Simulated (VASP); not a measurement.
Set up this calculation in VASP 6.6.1, as the native input.

```yaml
Task: single point
Functional: PBEsol
Potentials_or_basis: VASP PAW PBE potentials, release 64 (Ra_sv, Si)
Cutoff: 500 eV
k_mesh: 8 × 8 × 8
Occupations: gaussian, width 0.05 eV
Spin: no spin polarisation
Dipole_correction: no
Further_INCAR_settings: ALGO = Normal; EDIFF = 1e-06; NBANDS = 14
```

The structure of RaSi lies in POSCAR:

```
RaSi
1.0
    4.0100462336      0.0000000000      0.0000000000
    0.0000000000      4.0100462336      0.0000000000
    0.0000000000      0.0000000000      4.0100462336
Ra Si
1 1
Direct
    0.0000000000      0.0000000000      0.0000000000
    0.5000000000      0.5000000000      0.5000000000
```

The input as run:

INCAR

```
SYSTEM = RaSi
PREC     = Accurate       ! precision mode
ENCUT    = 500            ! plane-wave cutoff, eV
EDIFF    = 1E-6           ! SCF threshold, eV
ISMEAR   = 0              ! smearing method
SIGMA    = 0.05           ! smearing width, eV
LREAL    = .False.        ! projectors in reciprocal space
LASPH    = .True.         ! aspherical terms in the spheres
NELM     = 120            ! most SCF steps
ALGO     = Normal         ! electronic algorithm
ISIF     = 2              ! what is computed and relaxed
LWAVE    = .False.        ! write WAVECAR
LCHARG   = .False.        ! write CHGCAR
GGA      = PS             ! functional
NBANDS   = 14             ! bands
GGA_COMPAT= .False.
```

KPOINTS

```
regular mesh
0
Gamma
  8 8 8
  0 0 0
```

Potentials or basis: VASP PAW PBE potentials, release 64 (Ra_sv, Si).

Run with:

```sh
$ cat potpaw_PBE.64/Ra_sv/POTCAR potpaw_PBE.64/Si/POTCAR > POTCAR
$ mpirun -np 1 vasp_std > vasp.out
```

Results of the run:

```
Pressure               : 0.7 GPa
Band gap on the k mesh : zero (bands 7 and 8 overlap by 3.27 eV)
```

Caveat: the PAW data sets were made with another functional, which shifts forces and pressure a little; spin-orbit coupling is left out, which moves the levels of the heavy elements.

It took 22 s on 1 thread of Intel(R) Xeon(R) Platinum 8259CL CPU @ 2.50GHz (Skylake/Cascade Lake), with other jobs on the host, peak memory 0.2 GiB.
